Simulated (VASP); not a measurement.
# Ge (Imma) in VASP: a series of runs

Ge is run at these levels: PBEsol; tasks: elastic constants.

All numbers are computed with VASP 6.6.1; they aren't measurements. Logs are shortened: lines on timing, memory, paths and dates and some standing lists are left out, and cuts for length are marked.

### 1 The cell of the first run

Symmetry: Imma, No. 74, orthorhombic system. The conventional cell has a = 4.992 Å, b = 5.302 Å, c = 2.874 Å, α = 90.00°, β = 90.00°, γ = 90.00°. Ge (site symmetry mm2) has 8 Ge at 2.68 to 3.08 Å within 3.5 Å.

### 2 Elastic constants, PBEsol

INCAR

```
  PREC = Accurate
  ENCUT = 500
  EDIFF = 1E-8
  ISMEAR = -1
  SIGMA = 0.05
  LREAL = F
  LASPH = T
  NELM = 120
  ALGO = Normal
  ISIF = 3
  LWAVE = F
  LCHARG = F
  GGA = PS
  NBANDS = 21
  IBRION = 6
  NFREE = 2
  POTIM = 0.015
  NSW = 1
  GGA_COMPAT = F
```

KPOINTS

```
regular mesh
0
Gamma
  8 8 8
```

POSCAR

```
Ge
1.0
   -2.4958980000      2.6508630000      1.4369470000
    2.4958980000     -2.6508630000      1.4369470000
    2.4958980000      2.6508630000     -1.4369470000
Ge
2
Direct
    0.3140570000      0.0640570000      0.2500000000
    0.6859430000      0.9359430000      0.7500000000
```

Potentials or basis: VASP PAW PBE potentials, release 64 (Ge_d).

Run with:

```bash
> cat potpaw_PBE.64/Ge_d/POTCAR > POTCAR
> mpirun -np 1 vasp_std > vasp.out
```

OUTCAR:

```text
PREC = Accurate
   ENCUT = 500
   EDIFF = 1E-8
   ISMEAR = -1
   LREAL = F
   LASPH = T
   NELM = 120
   ISIF = 3
   GGA = PS
   IBRION = 6
   NFREE = 2
   POTIM = 0.015
   NSW = 1

 ion  position               nearest neighbor table
   1  0.314  0.064  0.250-   2 2.68   2 2.68   2 2.72   2 2.72
   2  0.686  0.936  0.750-   1 2.68   1 2.68   1 2.72   1 2.72

  LATTYP: Found a body centered orthorhombic cell.
 ALAT       =     2.8738940000
 B/A-ratio  =     1.7369450648
 C/A-ratio  =     1.8447882907

  Lattice vectors:

 A1 = (   2.4958980000,  -2.6508630000,   1.4369470000)
 A2 = (  -2.4958980000,  -2.6508630000,  -1.4369470000)
 A3 = (   2.4958980000,   2.6508630000,  -1.4369470000)

Analysis of symmetry for initial positions (statically):
=====================================================================
 Subroutine PRICEL returns:
 Original cell was already a primitive cell.

 Routine SETGRP: Setting up the symmetry group for a
 body centered orthorhombic supercell.

 Subroutine GETGRP returns: Found  8 space group operations
 (whereof  4 operations were pure point group operations)
 out of a pool of  8 trial point group operations.

The static configuration has the point symmetry C_2h.
 The point group associated with its full space group is D_2h.

Analysis of symmetry for dynamics (positions and initial velocities):
=====================================================================
 Subroutine PRICEL returns:
 Original cell was already a primitive cell.

 Routine SETGRP: Setting up the symmetry group for a
 body centered orthorhombic supercell.

 Subroutine GETGRP returns: Found  8 space group operations
 (whereof  4 operations were pure point group operations)
 out of a pool of  8 trial point group operations.

The dynamic configuration has the point symmetry C_2h.
[... 927 lines left out ...]

  FORCE on cell =-STRESS in cart. coord.  units (eV):
  Direction    XX          YY          ZZ          XY          YZ          ZX
  --------------------------------------------------------------------------------------
  -------------------------------------------------------------------------------------
  Total       -0.7812720     -0.7033725     -0.3981108      0.0000000      0.0000000      0.0000000
  in kB      -32.9153116    -29.6333729    -16.7725707      0.0000000      0.0000000      0.0000000
  external PRESSURE =     -26.4404184 kB  Pullay stress =       0.0000000 kB
[... 17 lines left out ...]
  FREE ENERGIE OF THE ION-ELECTRON SYSTEM (eV)
  ---------------------------------------------------
  free  energy   TOTEN  =        -9.5182205546 eV

  energy  without entropy=       -9.5107543672  energy(sigma->0) =       -9.51448746

 INTERNAL STRAIN TENSORS FROM STRAINED CELLS
 ============================================

 INTERNAL STRAIN TENSOR FOR ION    1 for displacements in x,y,z  (eV/Angst):
          X           Y           Z          XY          YZ          ZX
  --------------------------------------------------------------------------------
  x    -0.00000     0.00000    -0.00000    -0.00000     0.00000     1.06760
  y    -0.00000     0.00000    -0.00000    -0.00000    -0.75307     0.00000
  z     1.03473    -1.57298     0.07470     0.00003     0.00004     0.00016

 INTERNAL STRAIN TENSORS FROM DISPLACED ATOMS
 ============================================

 INTERNAL STRAIN TENSOR FOR ION    1 for displacements in x,y,z  (eV/Angst):
          X           Y           Z          XY          YZ          ZX
  --------------------------------------------------------------------------------
  x     0.00000     0.00000     0.00000     0.00000     0.00000     1.00615
  y    -0.00000     0.00000    -0.00000     0.00000    -0.69465     0.00000
  z     1.03828    -1.45699     0.06113     0.00000     0.00000     0.00000

 INTERNAL STRAIN TENSOR FOR ION    2 for displacements in x,y,z  (eV/Angst):
          X           Y           Z          XY          YZ          ZX
  --------------------------------------------------------------------------------
  x     0.00000     0.00000     0.00000     0.00000     0.00000    -1.00615
  y     0.00000     0.00000     0.00000     0.00000     0.69465     0.00000
  z    -1.03828     1.45699    -0.06113     0.00000     0.00000     0.00000

 Eigenvectors and eigenvalues of the dynamical matrix
 ----------------------------------------------------

   1 f  =    4.527724 THz    28.448526 2PiTHz  151.028601 cm-1    18.725152 meV
             X         Y         Z           dx          dy          dz
      0.000000  1.325432  0.184093     0.000000   -0.707107    0.000000
      2.495898  1.325432  1.252854     0.000000    0.707107    0.000000
[... 11 lines left out ...]
   4 f  =    0.000000 THz     0.000000 2PiTHz    0.000001 cm-1     0.000000 meV
             X         Y         Z           dx          dy          dz
      0.000000  1.325432  0.184093    -0.601501    0.371748    0.000000
      2.495898  1.325432  1.252854    -0.601501    0.371748    0.000000

   5 f/i=    0.000000 THz     0.000000 2PiTHz    0.000000 cm-1     0.000000 meV
             X         Y         Z           dx          dy          dz
      0.000000  1.325432  0.184093     0.000000    0.000000    0.707107
      2.495898  1.325432  1.252854     0.000000    0.000000    0.707107

   6 f/i=    0.000000 THz     0.000000 2PiTHz    0.000001 cm-1     0.000000 meV
             X         Y         Z           dx          dy          dz
      0.000000  1.325432  0.184093     0.371748    0.601501    0.000000
      2.495898  1.325432  1.252854     0.371748    0.601501    0.000000

--------------------------------------------------------------------------------------------------------

 ELASTIC MODULI CONTR FROM IONIC RELAXATION (kBar)
 Direction    XX          YY          ZZ          XY          YZ          ZX
 --------------------------------------------------------------------------------
 XX        -112.7689    158.2453     -6.6399      0.0000     -0.0000     -0.0000
 YY         158.2453   -222.0609      9.3176      0.0000      0.0000      0.0000
 ZZ          -6.6399      9.3176     -0.3910      0.0000     -0.0000     -0.0000
 XY           0.0000      0.0000      0.0000      0.0000      0.0000      0.0000
 YZ          -0.0000      0.0000     -0.0000      0.0000     -6.6757     -0.0000
 ZX          -0.0000      0.0000     -0.0000      0.0000     -0.0000    -22.7025
 --------------------------------------------------------------------------------

 TOTAL ELASTIC MODULI (kBar)
 Direction    XX          YY          ZZ          XY          YZ          ZX
 --------------------------------------------------------------------------------
 XX        1216.6132    405.1275    487.5204      0.0000     -0.0000     -0.0000
 YY         405.1275   1288.9715    435.4204      0.0000      0.0000      0.0000
 ZZ         487.5204    435.4204   1197.4838      0.0000     -0.0000     -0.0000
 XY           0.0000      0.0000      0.0000    491.0222      0.0000      0.0000
 YZ          -0.0000      0.0000     -0.0000      0.0000    198.0645     -0.0000
 ZX          -0.0000      0.0000     -0.0000      0.0000     -0.0000    239.6222
 --------------------------------------------------------------------------------
```

OSZICAR:

```text
N       E                     dE             d eps       ncg     rms          rms(c)
DAV:   1     0.170381038244E+03    0.17038E+03   -0.13781E+04  4610   0.366E+03
DAV:   2     0.137477929462E+02   -0.15663E+03   -0.15216E+03  4005   0.581E+02
DAV:   3    -0.892829743009E+01   -0.22676E+02   -0.22488E+02  4528   0.130E+02
DAV:   4    -0.955180220420E+01   -0.62350E+00   -0.62150E+00  4435   0.251E+01
[... 208 lines left out ...]
DAV:   4    -0.951822112241E+01    0.16978E-05   -0.33104E-05  5278   0.881E-02    0.458E-03
DAV:   5    -0.951822064657E+01    0.47584E-06   -0.28127E-06  4823   0.232E-02    0.129E-03
DAV:   6    -0.951822053936E+01    0.10721E-06   -0.44697E-07  5548   0.115E-02    0.479E-04
DAV:   7    -0.951822055145E+01   -0.12090E-07   -0.40000E-08  4135   0.309E-03    0.663E-05
DAV:   8    -0.951822055460E+01   -0.31469E-08   -0.28171E-09  2443   0.509E-04
  19 F= -.95182206E+01 E0= -.95144875E+01  d E =-.746619E-02
```

stdout:

```text
POSCAR found type information on POSCAR Ge
 POSCAR found :  1 types and       2 ions
 scaLAPACK will be used
 -----------------------------------------------------------------------------
|                                                                             |
|                                                                             |
|     You enforced a specific xc type in the INCAR file but a different       |
|     I HOPE YOU KNOW WHAT YOU ARE DOING!                                     |
[... 36 lines left out ...]
 Finite differences progress:
 bond charge predicted
 Finite differences progress:
 bond charge predicted
 Finite differences progress:
 bond charge predicted
 Finite differences progress:
 bond charge predicted
 Finite differences progress:
 bond charge predicted
 Finite differences progress:
 bond charge predicted
 Finite differences progress:
```

Run time: 32 min. Hardware: 1 thread of Oxide Virtual Turin-like, shared host; peak memory 0.26 GiB.

What came out:

- Voigt bulk modulus: 68 GPa
- Highest phonon frequency at Γ: 151 cm⁻¹

Phonon frequencies in cm⁻¹ (negative: imaginary):
| q point | frequencies |
| --- | --- |
| (0.000, 0.000, 0.000) | 0 0 0 55 119 151 |

Elastic tensor in Voigt notation (GPa, in the Cartesian axes of the cell as first typed):
```
118  37  46   0   0   0
 37 126  41   0   0   0
 46  41 118   0   0   0
  0   0   0  20   0   0
  0   0   0   0  24   0
  0   0   0   0   0  49
```

Clamped-ion elastic tensor (GPa):
```
130  22  47   0   0   0
 22 148  40   0   0   0
 47  40 118   0   0   0
  0   0   0  20   0   0
  0   0   0   0  26   0
  0   0   0   0   0  49
```

On the elastic constants: the pressures along x, y and z are −3.2, −3.1 and −1.7 GPa, from OUTCAR's first "in kB" line. That line isn't among those quoted here. VASP's IBRION = 6 tables leave the pressure out of the nine constants of the upper-left block (C11, C12, …, C33). This is a convention, and it matters only for a stressed cell: the moduli and the test of stability need the slopes of stress against strain, which include it. So each of those nine had the mean of the pressures along its two axes added, and the others, such as C44, are unchanged. For a stress that isn't hydrostatic this is approximate, and the constants may still be off by about 1.6 GPa. That makes C11 118 GPa in place of 122, and the Voigt bulk modulus 68 GPa in place of 71. The table in the OUTCAR excerpt is as VASP printed it.

Caveat: the cell is under stress, which shifts elastic constants; the PAW data sets were made with another functional, which shifts forces and pressure a little.

### 3 Elastic constants, PBEsol

INCAR

```
ALGO = Normal ; EDIFF = 1E-8
ENCUT = 600 ; GGA = PS
IBRION = 6 ; ISIF = 3
ISMEAR = -1 ; KPAR = 4
LASPH = True ; LCHARG = False
LREAL = False ; LWAVE = False
NBANDS = 21 ; NELM = 60
NFREE = 2 ; NSW = 1
POTIM = 0.015 ; PREC = Accurate
SIGMA = 0.05
```

KPOINTS

```
k-points
0
Gamma
  10 10 10
```

POSCAR is that of step 2.

Potentials or basis: VASP PAW PBE potentials, release 64 (Ge_d).

Run with:

```bash
> cat potpaw_PBE.64/Ge_d/POTCAR > POTCAR
> mpirun -np 4 vasp_std > vasp.out
```

OUTCAR:

```text
EDIFF = 1E-8
   ENCUT = 600
   GGA = PS
   IBRION = 6
   ISIF = 3
   ISMEAR = -1
   LASPH = True
   LREAL = False
   NELM = 60
   NFREE = 2
   NSW = 1
   POTIM = 0.015
   PREC = Accurate

 ion  position               nearest neighbor table
   1  0.314  0.064  0.250-   2 2.68   2 2.68   2 2.72   2 2.72
   2  0.686  0.936  0.750-   1 2.68   1 2.68   1 2.72   1 2.72

  LATTYP: Found a body centered orthorhombic cell.
 ALAT       =     2.8738940000
 B/A-ratio  =     1.7369450648
 C/A-ratio  =     1.8447882907

  Lattice vectors:

 A1 = (   2.4958980000,  -2.6508630000,   1.4369470000)
 A2 = (  -2.4958980000,  -2.6508630000,  -1.4369470000)
[... 1010 lines left out ...]
  x     0.00000     0.00000     0.00000     0.00000     0.00000    -1.81398
  y     0.00000     0.00000    -0.00000     0.00000     0.04336     0.00000
  z    -2.21580     1.29023     0.52300     0.00000     0.00000     0.00000

 Eigenvectors and eigenvalues of the dynamical matrix
 ----------------------------------------------------

   1 f  =    5.202776 THz    32.690004 2PiTHz  173.545920 cm-1    21.516942 meV
             X         Y         Z           dx          dy          dz
      0.000000  1.325432  0.184093     0.000000   -0.707107   -0.000000
      2.495898  1.325432  1.252854     0.000000    0.707107    0.000000
[... 11 lines left out ...]
   4 f  =    0.000000 THz     0.000000 2PiTHz    0.000001 cm-1     0.000000 meV
             X         Y         Z           dx          dy          dz
      0.000000  1.325432  0.184093    -0.115729   -0.665909    0.207780
      2.495898  1.325432  1.252854    -0.115729   -0.665909    0.207780

   5 f/i=    0.000000 THz     0.000000 2PiTHz    0.000001 cm-1     0.000000 meV
             X         Y         Z           dx          dy          dz
      0.000000  1.325432  0.184093    -0.046593   -0.202771   -0.675806
      2.495898  1.325432  1.252854    -0.046593   -0.202771   -0.675806

   6 f/i=    0.000000 THz     0.000000 2PiTHz    0.000002 cm-1     0.000000 meV
             X         Y         Z           dx          dy          dz
      0.000000  1.325432  0.184093    -0.696014    0.124297    0.010691
      2.495898  1.325432  1.252854    -0.696014    0.124297    0.010691

--------------------------------------------------------------------------------------------------------

 ELASTIC MODULI CONTR FROM IONIC RELAXATION (kBar)
 Direction    XX          YY          ZZ          XY          YZ          ZX
 --------------------------------------------------------------------------------
 XX       -1223.4964    712.4272    288.7865      0.0000     -0.0000      0.0000
 YY         712.4272   -414.8377   -168.1569      0.0000      0.0000      0.0000
 ZZ         288.7865   -168.1569    -68.1634      0.0000      0.0000      0.0000
 XY           0.0000      0.0000      0.0000      0.0000      0.0000      0.0000
 YZ          -0.0000      0.0000      0.0000      0.0000     -0.0197      0.0000
 ZX           0.0000      0.0000      0.0000      0.0000      0.0000    -55.4265
 --------------------------------------------------------------------------------

 TOTAL ELASTIC MODULI (kBar)
 Direction    XX          YY          ZZ          XY          YZ          ZX
 --------------------------------------------------------------------------------
 XX         133.3489    803.9785   1001.1278      0.0000     -0.0000      0.0000
 YY         803.9785   1064.4120    339.2088      0.0000      0.0000      0.0000
 ZZ        1001.1278    339.2088    698.8973      0.0000      0.0000      0.0000
 XY           0.0000      0.0000      0.0000    444.4976      0.0000      0.0000
 YZ          -0.0000      0.0000      0.0000      0.0000    392.2768      0.0000
 ZX           0.0000      0.0000      0.0000      0.0000      0.0000    329.6318
 --------------------------------------------------------------------------------
```

OSZICAR:

```text
N       E                     dE             d eps       ncg     rms          rms(c)
DAV:   1     0.181366274068E+03    0.18137E+03   -0.15295E+04  8185   0.410E+03
DAV:   2     0.158954667670E+02   -0.16547E+03   -0.16030E+03  7227   0.623E+02
DAV:   3    -0.880938703856E+01   -0.24705E+02   -0.24474E+02  8167   0.139E+02
DAV:   4    -0.954038316946E+01   -0.73100E+00   -0.73026E+00  8069   0.275E+01
[... 208 lines left out ...]
DAV:   4    -0.950792934271E+01    0.18769E-05   -0.36247E-05  9501   0.932E-02    0.450E-03
DAV:   5    -0.950792879272E+01    0.54999E-06   -0.31351E-06  8940   0.259E-02    0.138E-03
DAV:   6    -0.950792868029E+01    0.11243E-06   -0.48607E-07 10041   0.124E-02    0.508E-04
DAV:   7    -0.950792869556E+01   -0.15268E-07   -0.44875E-08  7569   0.348E-03    0.640E-05
DAV:   8    -0.950792869975E+01   -0.41855E-08   -0.27595E-09  4397   0.550E-04
  19 F= -.95079287E+01 E0= -.95039944E+01  d E =-.786853E-02
```

Wall time 22 min (4 MPI ranks of Oxide Virtual Turin-like, shared host); peak memory 0.47 GiB.

What came out:

| Quantity | Value |
| --- | --- |
| Voigt bulk modulus | 66 GPa |
| Highest phonon frequency at Γ | 174 cm⁻¹ |

Phonon frequencies in cm⁻¹ (negative: imaginary):
```tsv
q point	frequencies
(0.000, 0.000, 0.000)	0 0 0 36 137 174
```

Elastic tensor in Voigt notation (GPa, in the Cartesian axes of the cell as first typed):
```
 12  78  98   0   0   0
 78 103  31   0   0   0
 98  31  67   0   0   0
  0   0   0  39   0   0
  0   0   0   0  33   0
  0   0   0   0   0  44
```

Clamped-ion elastic tensor (GPa):
```
134   7  69   0   0   0
  7 145  48   0   0   0
 69  48  74   0   0   0
  0   0   0  39   0   0
  0   0   0   0  39   0
  0   0   0   0   0  44
```

On the elastic constants: here the pressures along x, y and z are −1.7, −3.1 and −2.6 GPa, so each of the nine constants of the upper-left block (C11, C12, …, C33) had the mean of the pressures along its two axes added. For a stress that isn't hydrostatic this is approximate, and the constants may still be off by about 1.4 GPa. That makes C11 12 GPa in place of 13, and the Voigt bulk modulus 66 GPa in place of 69. The table in the OUTCAR excerpt is as VASP printed it.

Caveat: the cell is under stress, which shifts elastic constants; the elastic tensor has a negative eigenvalue, so either the cell is unstable as it stands or the mesh is too thin; the PAW data sets were made with another functional, which shifts forces and pressure a little.
